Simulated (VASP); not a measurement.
Ti9O20 (a cell with a defect): single point with PBEsol

System: Ti9O20 (a cell with a defect).

```
Ti O
1.0
    -5.65319    1.88440   -4.77915
    -1.88440   -5.65319    4.77915
     1.88440    5.65319    4.77915
Ti O
9 20
Direct
  0.99663 0.99470 0.99950
  0.80630 0.20494 0.59909
  0.59578 0.40181 0.19652
  0.20593 0.80214 0.40613
  0.69464 0.55697 0.66183
  0.30670 0.93833 0.84427
  0.10793 0.16894 0.46296
  0.90127 0.35076 0.05041
  0.49603 0.73923 0.23255
  0.71292 0.75975 0.85887
  0.30284 0.16647 0.06430
  0.08965 0.34841 0.64723
  0.90128 0.55798 0.25824
  0.49974 0.96372 0.46477
  0.60638 0.61256 0.42119
  0.19504 0.01609 0.60690
  0.99358 0.20593 0.20674
  0.80931 0.41523 0.81332
  0.40128 0.84968 0.04925
  0.70238 0.33629 0.43758
  0.30214 0.75434 0.64181
  0.09982 0.93692 0.23481
  0.90161 0.14356 0.84301
  0.50122 0.54220 0.05312
  0.40157 0.35188 0.55242
  0.01052 0.79378 0.78868
  0.79220 0.98002 0.38479
  0.59982 0.19455 0.98590
  0.20251 0.58830 0.19523
```

* Program: VASP 6.6.1
* Task: single point
* Functional: PBEsol
* Potentials or basis: VASP PAW PBE potentials, release 64 (Ti_sv, O)
* Cutoff: 520 eV
* k mesh: 2 × 2 × 2, shifted
* Occupations: gaussian, width 0.02 eV
* Spin: collinear spin
* Starting moments: [0.0, 0.0, 0.0, 0.0, 0.0, 0.0, 0.0, 0.0, 0.0, 0.167, 0.0, 0.167, 0.0, 0.0, 0.0, 0.0, 0.0, 0.0, 0.167, 0.0, 0.167, 0.0, 0.0, 0.167, 0.167, 0.0, 0.0, 0.0, 0.0] μB

* Largest force: 0.104 eV/Å
* Net moment: 3.00 μB per cell
* Site moments: Ti -0.04, -0.05, -0.02 (each value once); O +0.10, +0.19, +0.06, +0.20, +0.16, +0.17, +0.08, +0.09, +0.28, +0.27 (each value once) μB
* Valence electrons inside the program's atomic spheres: Ti 10.39, 10.44, 10.43, 10.37 (each value once); O 5.00, 5.02, 5.05, 5.01, 5.03, 4.99 (each value once)

Forces on the atoms (eV/Å):
```
Ti  -0.063 -0.015  0.010
Ti   0.064  0.018  0.004
Ti  -0.018  0.067 -0.017
Ti  -0.002 -0.057 -0.007
Ti  -0.018  0.025 -0.048
Ti  -0.022 -0.023  0.045
Ti   0.030 -0.023 -0.035
Ti   0.003 -0.004  0.002
Ti   0.018  0.018  0.050
O    0.080  0.002  0.066
O    0.025 -0.001  0.009
O   -0.083 -0.003  0.056
O   -0.008 -0.002  0.025
O   -0.005 -0.002  0.002
O   -0.001 -0.040  0.017
O   -0.001  0.038  0.012
O    0.008  0.029  0.013
O   -0.005 -0.022  0.012
O   -0.004  0.008  0.005
O    0.003 -0.023 -0.006
O   -0.003  0.072 -0.065
O    0.001  0.026 -0.005
O   -0.001 -0.002 -0.025
O    0.003 -0.081 -0.057
O    0.000 -0.002 -0.005
O    0.031 -0.003 -0.014
O   -0.031 -0.002 -0.021
O    0.025 -0.005 -0.012
O   -0.027  0.007 -0.011
```

Levels at points of the mesh, in eV from the Fermi level:
Spin up:
```csv
k point,band 112,band 113,band 114,band 115,band 116,band 117,band 118,band 119,band 120,band 121
"(0.25, 0.25, 0.25)",-0.37,-0.35,-0.29,-0.08,-0.08,3.29,3.34,3.41,3.53,3.60
```
Spin down:
```csv
k point,band 111,band 112,band 113,band 114,band 115,band 116
"(0.25, 0.25, 0.25)",-0.17,-0.13,-0.08,-0.01,0.39,0.40
```

It took 2.6 min on 1 × NVIDIA H100 80GB with 1 thread of AMD EPYC 7R13 Processor (Zen 3), on a shared host, peak memory 1.6 GiB.

Caveat: the k points lie up to 0.50 Å⁻¹ apart; the cell carries a net charge on a neutralising background, which shifts energy and pressure; the cell is charged against a uniform background, so pressure and absolute levels hang on convention; the PAW data sets were made with another functional, which shifts forces and pressure a little; semilocal functionals often make such compounds metallic where correlation or magnetic order opens a gap, which also shifts bond lengths.
